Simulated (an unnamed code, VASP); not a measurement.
**One calculation of Mg2B3, two programs**

Contents of INCAR:

```
SYSTEM = Mg2B3
PREC     = Accurate       ! precision mode
ENCUT    = 600            ! plane-wave cutoff, eV
EDIFF    = 1E-7           ! SCF threshold, eV
ISMEAR   = 0              ! smearing method
SIGMA    = 0.1            ! smearing width, eV
LREAL    = .False.        ! projectors in reciprocal space
LASPH    = .True.         ! aspherical terms in the spheres
NELM     = 100            ! most SCF steps
ALGO     = Normal         ! electronic algorithm
ISIF     = 3              ! what is computed and relaxed
LWAVE    = .False.        ! write WAVECAR
LCHARG   = .False.        ! write CHGCAR
GGA      = PE             ! functional
IBRION   = 2              ! ionic algorithm
NSW      = 100            ! ionic steps
EDIFFG   = -0.01          ! ionic threshold
```

KPOINTS

```
Automatic mesh
0
Gamma
  12 12 12
  0 0 0
```

Contents of POSCAR:

```
Mg2B3
1.0
    1.5199942682      0.8775690999      7.1421467163
   -1.5199942682      0.8775690999      7.1421467163
    0.0000000000     -1.7551381999      7.1421467163
Mg B
2 3
Direct
    0.4173410242      0.4173410242      0.4173410242
    0.5826589758      0.5826589758      0.5826589758
    0.0000000000      0.0000000000      0.0000000000
    0.1661220571      0.1661220571      0.1661220571
    0.8338779429      0.8338779429      0.8338779429
```

Input for the unnamed code:

```yaml
crystal:
  lattice:
    - [1.5199942682, 0.8775690999, 7.1421467163]
    - [-1.5199942682, 0.8775690999, 7.1421467163]
    - [0.0, -1.7551381999, 7.1421467163]
  atoms:
    - { symbol: Mg, position: [0.4173410242, 0.4173410242, 0.4173410242] }
    - { symbol: Mg, position: [0.5826589758, 0.5826589758, 0.5826589758] }
    - { symbol: B, position: [0.0, 0.0, 0.0] }
    - { symbol: B, position: [0.1661220571, 0.1661220571, 0.1661220571] }
    - { symbol: B, position: [0.8338779429, 0.8338779429, 0.8338779429] }
basis:
  ecutwfc: 420
kpoints:
  mp_grid: { grid: [12, 12, 12] }
hamiltonian:
  xc: pbe
scf:
  occupations: { method: gaussian, width: 0.1 }
output:
  forces: true
  stress: true
  eigenvalues: true
relax:
  adjacent_minimum: "off"
  f_tol: 0.01
  max_steps: 80
  cell: { stress_tol: 0.05 }
```

Change from the starting cell: species swapped into the Bi2Se3 type (R-3m, No. 166).

Alike in both runs: task relaxation of cell and atoms; functional PBE; k mesh 12 × 12 × 12; occupations gaussian, width 0.1 eV; no spin polarisation.

|  | VASP | unnamed code |
| --- | --- | --- |
| version | VASP 6.6.1 | unnamed code |
| potentials or method | VASP PAW PBE potentials, release 64 (Mg, B) | scalar-relativistic, plane waves, PAW |
| plane-wave cutoff (eV) | 600 | 420 |
| valence electrons in the cell | 13 | 29 |

The unnamed code gave:

- gap on the k mesh at the Fermi level, each at its own relaxed structure (eV): none
- relaxed volume (Å³/atom): 11.37
- relaxed length of the cell vector where the two differ most in proportion (Å): 7.262

Problem. Which values does VASP return?

Solution. gap on the k mesh at the Fermi level, each at its own relaxed structure (eV): none; relaxed volume (Å³/atom): 11.35; relaxed length of the cell vector where the two differ most in proportion (Å): 7.253.

A gap of «none» marks a metal or a gap that the smearing closes. VASP's potentials hold 13 valence electrons a cell and the unnamed code's 29, so a difference there can come from the potentials and not from the codes.

Time and hardware:

|  | unnamed code | VASP |
| --- | --- | --- |
| wall time | 39 s | not given |
| run on | 1 thread | 1 core |
| processor | Arm Neoverse V2 | Intel Xeon 8259CL |
| launch command | `dft run input.yaml --threads 1 --pin off --max-ram 2560MiB --backend cpu --events-out ev --progress --plain --runs-dir out` | `mpirun -np 1 vasp_std > vasp.out` |

Each run was timed once on a shared host, so it is rough. The unnamed code's time covers its whole relaxation, of 5 steps. The unnamed code was a development build. These times show the scale of the cost.
